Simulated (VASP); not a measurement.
# CmSe (P-6m2) in VASP: further runs

CmSe is run at these levels: PBE+U; tasks: single point.

Program: VASP 6.6.1. These are calculated values, not measurements. Logs are shortened: lines on timing, memory, paths and dates and some standing lists are left out, and cuts for length are marked.

### 1 The cell of the first run

Symmetry: P-6m2, No. 187, hexagonal system. Conventional cell: a = 3.963 Å, b = 3.963 Å, c = 3.944 Å, α = 90.00°, β = 90.00°, γ = 120.00°. Within 4.0 Å of Cm (site symmetry -6m2) lie 6 Se at 3.02 Å and 8 Cm at 3.94 to 3.96 Å. Se (site symmetry -6m2) has 6 Cm at 3.02 Å and 8 Se at 3.94 to 3.96 Å within 4.0 Å.

### 2 Single point, PBE+U, collinear spin

The input, INCAR:

```
SYSTEM = CmSe
PREC = Accurate ; ENCUT = 520
EDIFF = 1E-7 ; ISMEAR = 0
SIGMA = 0.05 ; LREAL = .False.
LASPH = .True. ; NELM = 150
ALGO = Fast ; ISIF = 2
LWAVE = .False. ; LCHARG = .False.
ISPIN = 2 ; MAGMOM = 7 0
LORBIT = 11 ; LMAXMIX = 6
LDAU = .True. ; LDAUTYPE = 2
LDAUL = 3 -1 ; LDAUU = 7 0
LDAUJ = 0 0 ; LDAUPRINT = 1
GGA = PE ; NBANDS = 23
```

The input, KPOINTS:

```
Automatic mesh
0
Gamma
  6 6 5
  0 0 0
```

The input, POSCAR:

```
CmSe
1.0
    3.9626232778      0.0000000000      0.0000000000
   -1.9813116389      3.4317324242      0.0000000000
    0.0000000000      0.0000000000      3.9435282848
Cm Se
1 1
Direct
    0.0000000000      0.0000000000      0.0000000000
    0.6666666667      0.3333333333      0.5000000000
```

Potentials or basis: VASP PAW PBE potentials, release 64 (Cm, Se).

The run is started by

```console
cat potpaw_PBE.64/Cm/POTCAR potpaw_PBE.64/Se/POTCAR > POTCAR
mpirun -np 1 vasp_std > vasp.out
```

OUTCAR:

```text
SYSTEM = CmSe
   PREC = Accurate
   ENCUT = 520
   EDIFF = 1E-7
   ISMEAR = 0
   LREAL = .False.
   LASPH = .True.
   NELM = 150
   ISIF = 2
   ISPIN = 2
   LORBIT = 11
   GGA = PE

 ion  position               nearest neighbor table
   1  0.000  0.000  0.000-   2 3.02   2 3.02   2 3.02   2 3.02   2 3.02   2 3.02
   2  0.667  0.333  0.500-   1 3.02   1 3.02   1 3.02   1 3.02   1 3.02   1 3.02

  LATTYP: Found a hexagonal cell.
 ALAT       =     3.9626232778
 C/A-ratio  =     0.9951812242

  Lattice vectors:

 A1 = (   3.9626232778,   0.0000000000,   0.0000000000)
 A2 = (  -1.9813116389,   3.4317324242,   0.0000000000)
 A3 = (   0.0000000000,   0.0000000000,   3.9435282848)

Analysis of symmetry for initial positions (statically):
=====================================================================
 Subroutine PRICEL returns:
 Original cell was already a primitive cell.

 Routine SETGRP: Setting up the symmetry group for a
 hexagonal supercell.

 Subroutine GETGRP returns: Found 12 space group operations
 (whereof 12 operations were pure point group operations)
 out of a pool of 24 trial point group operations.

The static configuration has the point symmetry D_3h.

Analysis of symmetry for dynamics (positions and initial velocities):
=====================================================================
 Subroutine PRICEL returns:
 Original cell was already a primitive cell.

 Routine SETGRP: Setting up the symmetry group for a
 hexagonal supercell.

 Subroutine GETGRP returns: Found 12 space group operations
 (whereof 12 operations were pure point group operations)
 out of a pool of 24 trial point group operations.

The dynamic configuration has the point symmetry D_3h.

Analysis of structural, dynamic, and magnetic symmetry:
=====================================================================
 Subroutine PRICEL returns:
 Original cell was already a primitive cell.

 Routine SETGRP: Setting up the symmetry group for a
 hexagonal supercell.

 Subroutine GETGRP returns: Found 12 space group operations
 (whereof 12 operations were pure point group operations)
 out of a pool of 24 trial point group operations.

The overall configuration has the point symmetry D_3h.

 Subroutine INISYM returns: Found 12 space group operations
 (whereof 12 operations are pure point group operations),
 and found     1 'primitive' translations

----------------------------------------------------------------------------------------

                                     Primitive cell

  volume of cell :      53.6267

  direct lattice vectors                    reciprocal lattice vectors
     3.962623278  0.000000000  0.000000000     0.252358079  0.145699005  0.000000000
    -1.981311639  3.431732424  0.000000000     0.000000000  0.291398010  0.000000000
     0.000000000  0.000000000  3.943528285     0.000000000  0.000000000  0.253580025

  length of vectors
     3.962623278  3.962623278  3.943528285     0.291398010  0.291398010  0.253580025

  position of ions in fractional coordinates (direct lattice)
     0.000000000  0.000000000  0.000000000
     0.666666667  0.333333333  0.500000000

  ion indices of the primitive-cell ions
   primitive index   ion index
                 1           1
                 2           2

----------------------------------------------------------------------------------------

 KPOINTS: Automatic mesh

Automatic generation of k-mesh.
 Grid dimensions read from file:
 generate k-points for:    6    6    5

 Generating k-lattice:

[... 66 lines left out ...]
   TEBEG  =    0.0;   TEEND  =   0.0 temperature during run
   PSTRESS=    0.0 pullay stress
   NELECT =      24.0000    total number of electrons
   NUPDOWN=      -1.0000    fix difference up-down
   EMIN   =  10.00;   EMAX   =-10.00  energy-range for DOS
   EFERMI =   0.00;   METHOD = LEGACY
   ISMEAR =     0;   SIGMA  =   0.05  broadening in eV -4-tet -1-fermi 0-gaus
   EFERMI_NEDOS =   21; number of points for ismear=-14 and -15
   IALGO  =     68    algorithm
   IMIX   =      4    mixing-type and parameters
     AMIX     =   0.40;   BMIX     =  1.00
     AMIX_MAG =   1.60;   BMIX_MAG =  1.00
  volume/ion in A,a.u.               =      26.81       180.95
  Fermi-wavevector in a.u.,A,eV,Ry     =   1.252232  2.366376 21.335097  1.568085
  Thomas-Fermi vector in A             =   2.386142
   LORBIT       =     11    0 simple, 1 ext, 2 COOP (PROOUT), +10 PAW based schemes
 LDA+U is selected, type is set to LDAUTYPE =  2
   angular momentum for each species LDAUL =     3   -1
   U (eV)           for each species LDAUU =   7.0  0.0
   J (eV)           for each species LDAUJ =   0.0  0.0
   GGA     = PE    functional components
   LHFCALC =     F    Hartree Fock is set to
   AEXX    =    0.0000 exact exchange contribution
   IVDW    =     0    specifies the selected vdW correction
   LEPSILON=     F    determine dielectric tensor
   LRPA    =     F    only Hartree local field effects (RPA)
 spin polarized calculation
 RMM-DIIS sequential band-by-band and
 Gauss-broadening in eV      SIGMA  =   0.05
  energy-cutoff  :      520.00
  volume of cell :       53.63
 maximum number of plane-waves:      1497
 NGX is ok and might be reduce to    30
   NGX = 15   NGY = 15   NGZ = 15

atom =   1  type =  1  l = 3

 onsite density matrix

spin component  1

  0.9965 -0.0000 -0.0000 -0.0000 -0.0000 -0.0000  0.0000
 -0.0000  0.9981  0.0000 -0.0000  0.0000  0.0000 -0.0000
 -0.0000  0.0000  0.9969  0.0000  0.0000  0.0000  0.0000
 -0.0000 -0.0000  0.0000  0.9960 -0.0000 -0.0000 -0.0000
 -0.0000  0.0000  0.0000 -0.0000  0.9969  0.0000 -0.0000
 -0.0000  0.0000  0.0000 -0.0000  0.0000  0.9981  0.0000
  0.0000 -0.0000  0.0000 -0.0000 -0.0000  0.0000  0.9949

spin component  2

  0.0023  0.0000 -0.0000  0.0000  0.0000 -0.0000 -0.0000
  0.0000  0.0075 -0.0000 -0.0000 -0.0000  0.0000 -0.0000
 -0.0000 -0.0000  0.0048 -0.0000 -0.0000 -0.0000  0.0000
  0.0000 -0.0000 -0.0000  0.0030  0.0000 -0.0000 -0.0000
  0.0000 -0.0000 -0.0000  0.0000  0.0048 -0.0000 -0.0000
 -0.0000  0.0000 -0.0000 -0.0000 -0.0000  0.0075 -0.0000
 -0.0000 -0.0000  0.0000 -0.0000 -0.0000 -0.0000  0.0019

 occupancies and eigenvectors

  o =  0.0019  v =  0.0000  0.0000  0.0000  0.0000  0.0000  0.0000  0.0000 -0.0000 -0.0000  0.0000 -0.0000 -0.0000 -0.0000 -1.0000      0.0000  0.0000  0.0000  0.0000  0.0000  0.0000  0.0000  0.0000  0.0000  0.0000  0.0000  0.0000  0.0000  0.0000
  o =  0.0023  v =  0.0000  0.0000  0.0000  0.0000  0.0000  0.0000  0.0000  1.0000 -0.0000  0.0000  0.0000 -0.0000  0.0000 -0.0000      0.0000  0.0000  0.0000  0.0000  0.0000  0.0000  0.0000  0.0000  0.0000  0.0000  0.0000  0.0000  0.0000  0.0000
  o =  0.0030  v =  0.0000  0.0000  0.0000  0.0000  0.0000  0.0000  0.0000 -0.0000  0.0000  0.0000  1.0000 -0.0000  0.0000 -0.0000      0.0000  0.0000  0.0000  0.0000  0.0000  0.0000  0.0000  0.0000  0.0000  0.0000  0.0000  0.0000  0.0000  0.0000
  o =  0.0048  v =  0.0000  0.0000  0.0000  0.0000  0.0000  0.0000  0.0000 -0.0000  0.0000  1.0000 -0.0000  0.0000  0.0000  0.0000      0.0000  0.0000  0.0000  0.0000  0.0000  0.0000  0.0000  0.0000  0.0000  0.0000  0.0000  0.0000  0.0000  0.0000
  o =  0.0048  v =  0.0000  0.0000  0.0000  0.0000  0.0000  0.0000  0.0000 -0.0000 -0.0000  0.0000 -0.0000 -1.0000 -0.0000  0.0000      0.0000  0.0000  0.0000  0.0000  0.0000  0.0000  0.0000  0.0000  0.0000  0.0000  0.0000  0.0000  0.0000  0.0000
  o =  0.0075  v =  0.0000  0.0000  0.0000  0.0000  0.0000  0.0000  0.0000 -0.0000 -0.0899 -0.0000 -0.0000 -0.0000  0.9960 -0.0000      0.0000  0.0000  0.0000  0.0000  0.0000  0.0000  0.0000  0.0000  0.0000  0.0000  0.0000  0.0000  0.0000  0.0000
  o =  0.0075  v =  0.0000  0.0000  0.0000  0.0000  0.0000  0.0000  0.0000 -0.0000 -0.9960  0.0000  0.0000  0.0000 -0.0899 -0.0000      0.0000  0.0000  0.0000  0.0000  0.0000  0.0000  0.0000  0.0000  0.0000  0.0000  0.0000  0.0000  0.0000  0.0000
  o =  0.9949  v =  0.0000  0.0000  0.0000 -0.0000 -0.0000  0.0000 -1.0000  0.0000  0.0000  0.0000  0.0000  0.0000  0.0000  0.0000      0.0000  0.0000  0.0000  0.0000  0.0000  0.0000  0.0000  0.0000  0.0000  0.0000  0.0000  0.0000  0.0000  0.0000
  o =  0.9960  v = -0.0000  0.0000  0.0000 -1.0000 -0.0000 -0.0000  0.0000  0.0000  0.0000  0.0000  0.0000  0.0000  0.0000  0.0000      0.0000  0.0000  0.0000  0.0000  0.0000  0.0000  0.0000  0.0000  0.0000  0.0000  0.0000  0.0000  0.0000  0.0000
  o =  0.9965  v =  1.0000  0.0000  0.0000 -0.0000  0.0000  0.0000  0.0000  0.0000  0.0000  0.0000  0.0000  0.0000  0.0000  0.0000      0.0000  0.0000  0.0000  0.0000  0.0000  0.0000  0.0000  0.0000  0.0000  0.0000  0.0000  0.0000  0.0000  0.0000
  o =  0.9969  v =  0.0000  0.0000 -1.0000 -0.0000  0.0000  0.0000 -0.0000  0.0000  0.0000  0.0000  0.0000  0.0000  0.0000  0.0000      0.0000  0.0000  0.0000  0.0000  0.0000  0.0000  0.0000  0.0000  0.0000  0.0000  0.0000  0.0000  0.0000  0.0000
  o =  0.9969  v = -0.0000  0.0000  0.0000 -0.0000  1.0000  0.0000 -0.0000  0.0000  0.0000  0.0000  0.0000  0.0000  0.0000  0.0000      0.0000  0.0000  0.0000  0.0000  0.0000  0.0000  0.0000  0.0000  0.0000  0.0000  0.0000  0.0000  0.0000  0.0000
  o =  0.9981  v =  0.0000 -0.8494 -0.0000 -0.0000  0.0000  0.5277  0.0000  0.0000  0.0000  0.0000  0.0000  0.0000  0.0000  0.0000      0.0000  0.0000  0.0000  0.0000  0.0000  0.0000  0.0000  0.0000  0.0000  0.0000  0.0000  0.0000  0.0000  0.0000
  o =  0.9981  v = -0.0000  0.5277  0.0000 -0.0000 -0.0000  0.8494  0.0000  0.0000  0.0000  0.0000  0.0000  0.0000  0.0000  0.0000      0.0000  0.0000  0.0000  0.0000  0.0000  0.0000  0.0000  0.0000  0.0000  0.0000  0.0000  0.0000  0.0000  0.0000

 number of electron      24.0000002 magnetization       7.8917256

 Free energy of the ion-electron system (eV)
  ---------------------------------------------------
  ext. energy  EPLUGINS =         0.00000000
  ---------------------------------------------------
  free energy    TOTEN  =       -23.83604613 eV

  energy without entropy =      -23.83544804  energy(sigma->0) =      -23.83574708

 E-fermi :   8.0307     XC(G=0): -10.3130

 val. band max:        8.0149941870   @ k =   0.0000   0.0000   0.0000
 cond. band min:       8.0570830559   @ k =   0.3333   0.3333   0.4000
 fundamental gap:      0.0420888688
 Fermi energy:         8.0306925900

 spin component 1

 k-point     1 :       0.0000    0.0000    0.0000
  band No.  band energies     occupation
      1     -44.8709      1.00000
      2     -14.5863      1.00000
      3     -14.5264      1.00000
      4     -14.5264      1.00000
      5      -6.2757      1.00000
      6       0.8168      1.00000
[... 535 lines left out ...]
     22      15.2027      0.00000
     23      15.2931      0.00000
 Fermi energy:         8.0306925900

 spin component 2

 k-point     1 :       0.0000    0.0000    0.0000
  band No.  band energies     occupation
      1     -40.9573      1.00000
      2     -11.6735      1.00000
      3     -11.5242      1.00000
      4     -11.5242      1.00000
      5      -6.2160      1.00000
      6       5.3007      1.00000
[... 535 lines left out ...]
     22      16.4130      0.00000
     23      16.8272      0.00000

------------------------ aborting loop because EDIFF is reached ----------------------------------------

  FORCE on cell =-STRESS in cart. coord.  units (eV):
  Direction    XX          YY          ZZ          XY          YZ          ZX
  --------------------------------------------------------------------------------------
  -------------------------------------------------------------------------------------
  Total       -0.1038512     -0.1038512     -0.0404731      0.0000000      0.0000000     -0.0000000
  in kB       -3.1027069     -3.1027069     -1.2091933      0.0000000      0.0000000     -0.0000000
  external PRESSURE =      -2.4715357 kB  Pullay stress =       0.0000000 kB

 VOLUME and BASIS-vectors are now :
 -----------------------------------------------------------------------------
  energy-cutoff  :      520.00
  volume of cell :       53.63
      direct lattice vectors                 reciprocal lattice vectors
     3.962623278  0.000000000  0.000000000     0.252358079  0.145699005  0.000000000
    -1.981311639  3.431732424  0.000000000     0.000000000  0.291398010  0.000000000
     0.000000000  0.000000000  3.943528285     0.000000000  0.000000000  0.253580025

 POSITION                                       TOTAL-FORCE (eV/Angst)
 -----------------------------------------------------------------------------------
      0.00000      0.00000      0.00000         0.000000      0.000000      0.000000
      1.98131      1.14391      1.97176         0.000000      0.000000      0.000000
 -----------------------------------------------------------------------------------
    total drift:                               -0.000000      0.000000      0.000000

  FREE ENERGIE OF THE ION-ELECTRON SYSTEM (eV)
  ---------------------------------------------------
  free  energy   TOTEN  =       -23.8360461253 eV

  energy  without entropy=      -23.8354480411  energy(sigma->0) =      -23.83574708

 total charge

# of ion       s       p       d       f       tot
--------------------------------------------------
    1        2.149   6.228   0.777   6.991  16.145
    2        1.435   2.437   0.029   0.000   3.901
--------------------------------------------------
tot          3.584   8.665   0.805   6.991  20.046

 magnetization (x)

# of ion       s       p       d       f       tot
--------------------------------------------------
    1        0.044  -0.073   0.389   6.930   7.290
    2       -0.006  -0.083   0.017   0.000  -0.072
--------------------------------------------------
tot          0.038  -0.156   0.406   6.930   7.218
```

Run time: 92 s. Hardware: 1 thread of Intel Xeon Platinum 8259CL at 2.50GHz (Skylake/Cascade Lake), shared host; peak memory 0.23 GiB.

Results:

```yaml
Free_energy: -23.8360 eV
Pressure: -0.2 GPa
Net_moment: 7.89 μB per cell
Site_moments: Cm +7.29; Se -0.07 μB
Valence_electrons_inside_the_program's_atomic_spheres: Cm 16.14; Se 3.90
```

Stress tensor (GPa, compression positive):
```
-0.31  0.00  0.00
 0.00 -0.31  0.00
 0.00  0.00 -0.12
```

Eigenvalues of the final occupation matrices:
| site | spin | trace | eigenvalues |
| --- | --- | --- | --- |
| site 1 f | 1 | 6.98 | 0.99 1.00 1.00 1.00 1.00 1.00 1.00 |
| site 1 f | 2 | 0.03 | 0.00 0.00 0.00 0.00 0.00 0.01 0.01 |

Caveat: the magnetic or orbital state may not be the lowest; spin-orbit coupling is left out, which moves the levels of the heavy elements.

[end of part 1 of 2]
